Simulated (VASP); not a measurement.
# NdBeF2 (P6/mmm) in VASP: notebook

Runs on NdBeF2. Level: PBE. Tasks: single point.

Program: VASP 6.6.1. These are calculated values, not measurements. Logs are shortened: lines on timing, memory, paths and dates and some standing lists are left out, and cuts for length are marked.

## (1) The cell of the first run

It takes space group P6/mmm (No. 191, hexagonal). Conventional cell: a = 3.209 Å, b = 3.209 Å, c = 7.330 Å, α = 90.00°, β = 90.00°, γ = 120.00°. Nd (site symmetry 6/mmm) has 6 F at 1.85 Å within 2.5 Å. Be (site symmetry 6/mmm) has 6 Be at 3.21 Å and 2 Nd at 3.66 Å and 12 F at 4.11 Å within 4.2 Å. Within 2.5 Å of F (site symmetry -6m2) lie 3 Nd at 1.85 Å and 3 F at 1.85 Å.

The cell was generated, and may not be a known phase.

## (2) Single point, PBE

Contents of INCAR:

```
SYSTEM = NdBeF2
PREC = Accurate
ENCUT = 600
EDIFF = 1E-6
ISMEAR = 0
SIGMA = 0.1
LREAL = .False.
LASPH = .True.
NELM = 200
ALGO = Normal
ISIF = 2
LWAVE = .False.
LCHARG = .False.
GGA = PE
NBANDS = 23
GGA_COMPAT = .False.
LMAXMIX = 6
```

Contents of KPOINTS:

```
Automatic mesh
0
Gamma
  6 6 4
  0 0 0
```

Contents of POSCAR:

```
NdBeF2
1.0
    3.2091419000      0.0000000000      0.0000000000
   -1.6045709500      2.7791984100      0.0000000000
    0.0000000000      0.0000000000      7.3296387800
Nd Be F
1 1 2
Direct
    0.0000000000      0.0000000000      0.0000000000
    0.0000000000      0.0000000000      0.5000000000
    0.3333333300      0.6666666700      0.0000000000
    0.6666666700      0.3333333300      0.0000000000
```

Potentials or basis: VASP PAW PBE potentials, release 64 (Nd, Be, F).

Launch:

```console
$ cat potpaw_PBE.64/Nd/POTCAR potpaw_PBE.64/Be/POTCAR potpaw_PBE.64/F/POTCAR > POTCAR
$ mpirun -np 1 vasp_std > vasp.out
```

OUTCAR:

```text
SYSTEM = NdBeF2
   PREC = Accurate
   ENCUT = 600
   EDIFF = 1E-6
   ISMEAR = 0
   LREAL = .False.
   LASPH = .True.
   NELM = 200
   ISIF = 2
   GGA = PE

 ion  position               nearest neighbor table
   1  0.000  0.000  0.000-   3 1.85   4 1.85   4 1.85   3 1.85   4 1.85   3 1.85
   2  0.000  0.000  0.500-
   3  0.333  0.667  0.000-   1 1.85   4 1.85   4 1.85   1 1.85   1 1.85   4 1.85
   4  0.667  0.333  0.000-   1 1.85   3 1.85   3 1.85   1 1.85   1 1.85   3 1.85

  LATTYP: Found a hexagonal cell.
 ALAT       =     3.2091419000
 C/A-ratio  =     2.2839871244

  Lattice vectors:

 A1 = (   3.2091419000,   0.0000000000,   0.0000000000)
 A2 = (  -1.6045709500,   2.7791984100,   0.0000000000)
 A3 = (   0.0000000000,   0.0000000000,   7.3296387800)

Analysis of symmetry for initial positions (statically):
=====================================================================
 Subroutine PRICEL returns:
 Original cell was already a primitive cell.

 Routine SETGRP: Setting up the symmetry group for a
 hexagonal supercell.

 Subroutine GETGRP returns: Found 24 space group operations
 (whereof 24 operations were pure point group operations)
 out of a pool of 24 trial point group operations.

The static configuration has the point symmetry D_6h.

Analysis of symmetry for dynamics (positions and initial velocities):
=====================================================================
 Subroutine PRICEL returns:
 Original cell was already a primitive cell.

 Routine SETGRP: Setting up the symmetry group for a
 hexagonal supercell.

 Subroutine GETGRP returns: Found 24 space group operations
 (whereof 24 operations were pure point group operations)
 out of a pool of 24 trial point group operations.

The dynamic configuration has the point symmetry D_6h.

 Subroutine INISYM returns: Found 24 space group operations
 (whereof 24 operations are pure point group operations),
 and found     1 'primitive' translations

----------------------------------------------------------------------------------------

                                     Primitive cell

  volume of cell :      65.3719

  direct lattice vectors                    reciprocal lattice vectors
     3.209141900  0.000000000  0.000000000     0.311609780  0.179907990  0.000000000
    -1.604570950  2.779198410  0.000000000     0.000000000  0.359815980  0.000000000
     0.000000000  0.000000000  7.329638780     0.000000000  0.000000000  0.136432371

  length of vectors
     3.209141900  3.209141900  7.329638780     0.359815980  0.359815980  0.136432371

  position of ions in fractional coordinates (direct lattice)
     0.000000000  0.000000000  0.000000000
     0.000000000  0.000000000  0.500000000
     0.333333330  0.666666670  0.000000000
     0.666666670  0.333333330  0.000000000

  ion indices of the primitive-cell ions
   primitive index   ion index
                 1           1
                 2           2
                 3           3
                 4           4

----------------------------------------------------------------------------------------

 KPOINTS: Automatic mesh

Automatic generation of k-mesh.
 Grid dimensions read from file:
 generate k-points for:    6    6    4

 Generating k-lattice:

  Cartesian coordinates                     Fractional coordinates (reciprocal lattice)
     0.051934963  0.029984665  0.000000000     0.166666667  0.000000000  0.000000000
     0.000000000  0.059969330  0.000000000     0.000000000  0.166666667  0.000000000
     0.000000000  0.000000000  0.034108093     0.000000000  0.000000000  0.250000000

  Length of vectors
     0.059969330  0.059969330  0.034108093

  Shift w.r.t. Gamma in fractional coordinates (k-lattice)
     0.000000000  0.000000000  0.000000000

 Subroutine IBZKPT returns following result:
 ===========================================

 Found     21 irreducible k-points:

 Following reciprocal coordinates:
            Coordinates               Weight
  0.000000  0.000000  0.000000      1.000000
  0.166667  0.000000  0.000000      6.000000
  0.333333  0.000000  0.000000      6.000000
  0.500000  0.000000  0.000000      3.000000
  0.166667  0.166667  0.000000      6.000000
  0.333333  0.166667  0.000000     12.000000
[... 13 lines left out ...]
  0.333333  0.166667  0.500000     12.000000
  0.333333  0.333333  0.500000      2.000000
   k-points           NKPTS =     21   k-points in BZ     NKDIM =     21   number of bands    NBANDS=     23
   number of dos      NEDOS =    301   number of ions     NIONS =      4
   total plane-waves  NPLWV =  47040
   dimension x,y,z NGX =    28 NGY =   28 NGZ =   60
   dimension x,y,z NGXF=    56 NGYF=   56 NGZF=  120
   ions per type =               1   1   2
   NGX,Y,Z   is equivalent  to a cutoff of  14.51, 14.51, 13.61 a.u.
   NGXF,Y,Z  is equivalent  to a cutoff of  29.01, 29.01, 27.22 a.u.
 SYSTEM =  NdBeF2
   PREC   = accura    normal or accurate (medium, high low for compatibility)
   ISTART =      0    job   : 0-new  1-cont  2-samecut
   ICHARG =      2    charge: 1-file 2-atom 10-const
   ISPIN  =      1    spin polarized calculation?
   LNONCOLLINEAR =      F non collinear calculations
   LSORBIT =      F    spin-orbit coupling
   LASPH  =      T    aspherical Exc in radial PAW
   ENCUT  =  600.0 eV  44.10 Ry    6.64 a.u.   6.41  6.41 14.64*2*pi/ulx,y,z
   NELM   =    200;   NELMIN=  2; NELMDL= -5     # of ELM steps
   EDIFF  = 0.1E-05   stopping-criterion for ELM
   LREAL  =      F    real-space projection
   EDIFFG = 0.1E-04   stopping-criterion for IOM
   NSW    =      0    number of steps for IOM
   IBRION =     -1    ionic relax: 0-MD 1-quasi-New 2-CG
   NFREE  =      0    steps in history (QN), initial steepest desc. (CG)
   ISIF   =      2    stress and relaxation
   ISYM   =      2    0-nonsym 1-usesym 2-fastsym
   POTIM  = 0.5000    time-step for ionic-motion
   TEBEG  =    0.0;   TEEND  =   0.0 temperature during run
   PSTRESS=    0.0 pullay stress
   NELECT =      30.0000    total number of electrons
   NUPDOWN=      -1.0000    fix difference up-down
   EMIN   =  10.00;   EMAX   =-10.00  energy-range for DOS
   EFERMI =   0.00;   METHOD = LEGACY
   ISMEAR =     0;   SIGMA  =   0.10  broadening in eV -4-tet -1-fermi 0-gaus
   EFERMI_NEDOS =   21; number of points for ismear=-14 and -15
   IALGO  =     38    algorithm
   IMIX   =      4    mixing-type and parameters
     AMIX     =   0.40;   BMIX     =  1.00
     AMIX_MAG =   1.60;   BMIX_MAG =  1.00
  volume/ion in A,a.u.               =      16.34       110.29
  Fermi-wavevector in a.u.,A,eV,Ry     =   1.262752  2.386256 21.695086  1.594544
  Thomas-Fermi vector in A             =   2.396145
   LORBIT       =      0    0 simple, 1 ext, 2 COOP (PROOUT), +10 PAW based schemes
   GGA     = PE    functional components
   LHFCALC =     F    Hartree Fock is set to
   AEXX    =    0.0000 exact exchange contribution
   IVDW    =     0    specifies the selected vdW correction
   LEPSILON=     F    determine dielectric tensor
   LRPA    =     F    only Hartree local field effects (RPA)
 non-spin polarized calculation
 Gauss-broadening in eV      SIGMA  =   0.10
  energy-cutoff  :      600.00
  volume of cell :       65.37
 maximum number of plane-waves:      2204
 NGX is ok and might be reduce to    28
   NGX = 13   NGY = 13   NGZ = 29

 number of electron      29.9999994 magnetization

 Free energy of the ion-electron system (eV)
  ---------------------------------------------------
  ext. energy  EPLUGINS =         0.00000000
  ---------------------------------------------------
  free energy    TOTEN  =        -4.62249788 eV

  energy without entropy =       -4.54231331  energy(sigma->0) =       -4.58240559

 E-fermi :   4.5494     XC(G=0):  -9.3381

 val. band max:        4.5454239143   @ k =   0.1667   0.1667   0.5000
 cond. band min:       4.5611478864   @ k =   0.3333   0.1667   0.2500
 fundamental gap:      0.0157239720
 Fermi energy:         4.5493627452

 k-point     1 :       0.0000    0.0000    0.0000
  band No.  band energies     occupation
      1     -36.6554      2.00000
      2     -24.3854      2.00000
      3     -23.9637      2.00000
      4     -16.9537      2.00000
      5     -16.9537      2.00000
      6     -15.9119      2.00000
[... 15 lines left out ...]
     22       5.6824      0.00000
     23       9.0078      0.00000

 k-point     2 :       0.1667    0.0000    0.0000
  band No.  band energies     occupation
      1     -36.2554      2.00000
      2     -25.6095      2.00000
      3     -24.7807      2.00000
      4     -17.8513      2.00000
      5     -15.9339      2.00000
      6     -15.6033      2.00000
[... 15 lines left out ...]
     22       5.7256      0.00000
     23       8.4497      0.00000

 k-point     3 :       0.3333    0.0000    0.0000
  band No.  band energies     occupation
      1     -35.1751      2.00000
      2     -28.4614      2.00000
      3     -25.4299      2.00000
      4     -18.9706      2.00000
      5     -14.8518      2.00000
      6     -13.2931      2.00000
[... 15 lines left out ...]
     22       6.2114      0.00000
     23       7.4781      0.00000

 k-point     4 :       0.5000    0.0000    0.0000
  band No.  band energies     occupation
      1     -34.2920      2.00000
      2     -30.0475      2.00000
      3     -25.6958      2.00000
      4     -19.3897      2.00000
      5     -14.3624      2.00000
      6     -10.9276      2.00000
[... 15 lines left out ...]
     22       6.9399      0.00000
     23       7.0116      0.00000

 k-point     5 :       0.1667    0.1667    0.0000
  band No.  band energies     occupation
      1     -35.5055      2.00000
      2     -27.3062      2.00000
      3     -26.0233      2.00000
      4     -17.5030      2.00000
      5     -15.3091      2.00000
      6     -15.0653      2.00000
[... 356 lines left out ...]
 k-point    19 :       0.1667    0.1667    0.5000
  band No.  band energies     occupation
      1     -35.5055      2.00000
      2     -27.3062      2.00000
      3     -26.0232      2.00000
      4     -17.5030      2.00000
      5     -15.3090      2.00000
      6     -15.0655      2.00000
[... 15 lines left out ...]
     22       7.7643      0.00000
     23       8.1652      0.00000

 k-point    20 :       0.3333    0.1667    0.5000
  band No.  band energies     occupation
      1     -34.3683      2.00000
      2     -29.3447      2.00000
      3     -26.9848      2.00000
      4     -17.4260      2.00000
      5     -14.3849      2.00000
      6     -13.0206      2.00000
[... 15 lines left out ...]
     22       6.3607      0.00000
     23       7.2893      0.00000

 k-point    21 :       0.3333    0.3333    0.5000
  band No.  band energies     occupation
      1     -33.8507      2.00000
      2     -28.8845      2.00000
      3     -28.8845      2.00000
      4     -14.4206      2.00000
      5     -14.4206      2.00000
      6     -14.1287      2.00000
[... 15 lines left out ...]
     22       6.1005      0.00000
     23       6.6650      0.00000

------------------------ aborting loop because EDIFF is reached ----------------------------------------

  FORCE on cell =-STRESS in cart. coord.  units (eV):
  Direction    XX          YY          ZZ          XY          YZ          ZX
  --------------------------------------------------------------------------------------
  -------------------------------------------------------------------------------------
  Total       72.8882250     72.8882250     -4.2156266      0.0000000     -0.0000000      0.0000000
  in kB     1786.3925986   1786.3925989   -103.3193509      0.0000000     -0.0000000      0.0000000
  external PRESSURE =    1156.4886156 kB  Pullay stress =       0.0000000 kB

 VOLUME and BASIS-vectors are now :
 -----------------------------------------------------------------------------
  energy-cutoff  :      600.00
  volume of cell :       65.37
      direct lattice vectors                 reciprocal lattice vectors
     3.209141900  0.000000000  0.000000000     0.311609780  0.179907990  0.000000000
    -1.604570950  2.779198410  0.000000000     0.000000000  0.359815980  0.000000000
     0.000000000  0.000000000  7.329638780     0.000000000  0.000000000  0.136432371

 POSITION                                       TOTAL-FORCE (eV/Angst)
 -----------------------------------------------------------------------------------
      0.00000      0.00000      0.00000         0.000000     -0.000000      0.000000
      0.00000      0.00000      3.66482         0.000000     -0.000000      0.000000
     -0.00000      1.85280      0.00000         0.000000     -0.000000      0.000000
      1.60457      0.92640      0.00000        -0.000000      0.000000      0.000000
 -----------------------------------------------------------------------------------
    total drift:                                0.000000      0.000000     -0.000000

  FREE ENERGIE OF THE ION-ELECTRON SYSTEM (eV)
  ---------------------------------------------------
  free  energy   TOTEN  =        -4.6224978758 eV

  energy  without entropy=       -4.5423133090  energy(sigma->0) =       -4.58240559
```

Run time: 56 s. Hardware: 1 thread of Intel Xeon Platinum 8488C (Sapphire Rapids), shared host; peak memory 0.22 GiB.

The run converged, but its numbers aren't listed here, since they failed a check.

Caveat: the k points lie up to 0.38 Å⁻¹ apart, too coarse for converged energies and pressures of a metal; spin-orbit coupling is left out, which moves the levels of the heavy elements; the run has no spin polarisation; semilocal functionals describe open f shells poorly, which spoils levels, moments and volumes.

## (3) Single point, PBE

This run uses another cell than the first one, of 23.42 Å³/atom.

Contents of INCAR:

```
SYSTEM = NdBeF2
ALGO = Normal
EDIFF = 1E-6
ENCUT = 600
GGA = PE
GGA_COMPAT = .FALSE.
ISIF = 2
ISMEAR = 0
LASPH = .TRUE.
LCHARG = .FALSE.
LMAXMIX = 6
LREAL = .FALSE.
LWAVE = .FALSE.
NBANDS = 23
NELM = 200
PREC = Accurate
SIGMA = 0.1
```

Contents of KPOINTS:

```
k-points
0
G
  6 6 4
  0 0 0
```

Contents of POSCAR:

```
NdBeF2
1.0
    4.1678872754      0.0000000000      0.0000000000
   -2.0839436377      3.6094962606      0.0000000000
    0.0000000000      0.0000000000      6.2263950457
Nd Be F
1 1 2
Direct
    0.0000000000      0.0000000000      0.0000000000
    0.0000000000      0.0000000000      0.5000000000
    0.3333333333      0.6666666667      0.0000000000
    0.6666666667      0.3333333333      0.0000000000
```

Potentials or basis: VASP PAW PBE potentials, release 64 (Nd, Be, F).

Launch:

```console
$ cat potpaw_PBE.64/Nd/POTCAR potpaw_PBE.64/Be/POTCAR potpaw_PBE.64/F/POTCAR > POTCAR
$ mpirun -np 1 vasp_std > vasp.out
```

It took 1.7 min on 1 thread of Intel Xeon Platinum 8488C (Sapphire Rapids), shared host; peak memory 0.26 GiB.

The run converged. Its results:

- Free energy: -19.3270 eV
- Pressure: -0.2 GPa
- Band gap on the k mesh: zero (bands 15 and 16 overlap by 0.07 eV)

Stress tensor (GPa, compression positive):
```
 0.18  0.00  0.00
 0.00  0.18  0.00
 0.00  0.00 -1.05
```

Levels at points of the mesh, in eV from the Fermi level:
| k point | band 11 | band 12 | band 13 | band 14 | band 15 | band 16 | band 17 | band 18 |
| --- | --- | --- | --- | --- | --- | --- | --- | --- |
| (0.00, 0.00, 0.00) | -4.41 | -4.41 | -3.66 | -0.07 | -0.02 | -0.02 | 0.02 | 0.28 |
| (0.50, 0.00, 0.00) | -5.42 | -5.24 | -2.24 | -0.20 | -0.05 | 0.01 | 0.04 | 0.10 |
| (0.00, 0.00, 0.50) | -4.41 | -4.41 | -2.90 | -0.96 | -0.02 | -0.02 | 0.02 | 0.16 |
| (0.50, 0.00, 0.50) | -5.42 | -5.24 | -1.51 | -0.13 | 0.01 | 0.04 | 0.10 | 0.12 |

Caveat: spin-orbit coupling is left out, which moves the levels of the heavy elements; the run has no spin polarisation; semilocal functionals describe open f shells poorly, which spoils levels, moments and volumes. With open d or f shells a metallic result of PBE can be an artefact of self-interaction; +U or a hybrid may open a gap.

[end of part 1 of 2]
